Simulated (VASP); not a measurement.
Set up this calculation in VASP 6.6.1, as the native input.

* Task: single point
* Functional: PBEsol
* Potentials or basis: VASP PAW PBE potentials, release 64 (Mn_pv, Sr_sv, P)
* Cutoff: 520 eV
* k mesh: 8 × 8 × 5
* Occupations: gaussian, width 0.0351 eV
* Spin: no spin polarisation
* Dipole correction: no
* k mesh for the DOS: 12 × 12 × 8
* Occupations for the DOS: tetrahedron
* Further INCAR settings: ALGO = Normal; EDIFF = 1e-06

The system is SrMnP.

```
Mn Sr P
1.0
     4.38767    0.00000    0.00000
     0.00000    4.38767    0.00000
     0.00000    0.00000    7.49893
Mn Sr P
2 2 2
Direct
  0.00000 0.00000 0.00000
  0.50000 0.50000 0.00000
  0.50000 0.00000 0.66650
  0.00000 0.50000 0.33350
  0.50000 0.00000 0.20560
  0.00000 0.50000 0.79440
```

These files were run (other wordings do the same):

POSCAR

```
SrMnP
1.0
    4.3876730000      0.0000000000      0.0000000000
    0.0000000000      4.3876730000      0.0000000000
    0.0000000000      0.0000000000      7.4989320000
Mn Sr P
2 2 2
Direct
    0.0000000000      0.0000000000      0.0000000000
    0.5000000000      0.5000000000      0.0000000000
    0.5000000000      0.0000000000      0.6665000000
    0.0000000000      0.5000000000      0.3335000000
    0.5000000000      0.0000000000      0.2056000000
    0.0000000000      0.5000000000      0.7944000000
```

INCAR.step1

```
SYSTEM = SrMnP
ALGO = Normal ; EDIFF = 1E-6
ENCUT = 520 ; GGA = PS
ISIF = 2 ; ISMEAR = 0
LASPH = .True. ; LCHARG = .True.
LMAXMIX = 4 ; LREAL = .False.
LWAVE = .False. ; NBANDS = 37
NELM = 80 ; PREC = Accurate
SIGMA = 0.0351
```

KPOINTS.step1

```
k-points
0
Gamma
  8 8 5
  0 0 0
```

INCAR.step2

```
SYSTEM = SrMnP
ALGO = Normal ; EDIFF = 1E-6
ENCUT = 520 ; GGA = PS
ICHARG = 11 ; ISIF = 2
ISMEAR = -5 ; LASPH = .True.
LCHARG = .False. ; LMAXMIX = 4
LORBIT = 11 ; LREAL = .False.
LWAVE = .False. ; NEDOS = 1001
NELM = 80 ; PREC = Accurate
SIGMA = 0.0351
```

KPOINTS.step2

```
k-points
0
Gamma
  12 12 8
  0 0 0
```

Potentials or basis: VASP PAW PBE potentials, release 64 (Mn_pv, Sr_sv, P).

The run is started by

```console
$ cat potpaw_PBE.64/Mn_pv/POTCAR potpaw_PBE.64/Sr_sv/POTCAR potpaw_PBE.64/P/POTCAR > POTCAR
$ cp INCAR.step1 INCAR
$ cp KPOINTS.step1 KPOINTS
$ mpirun -np 1 vasp_std > vasp.out
$ cp INCAR.step2 INCAR
$ cp KPOINTS.step2 KPOINTS
$ mpirun -np 1 vasp_std > vasp.out
```

It gave:

The valence electrons inside the program's atomic spheres are Mn 11.48; Sr 7.98; P 2.37.

Caveat: the run has no spin polarisation.

Wall time 8 min on 1 thread of Intel(R) Xeon(R) Platinum 8488C (Sapphire Rapids), on a shared host, peak memory 0.7 GiB.
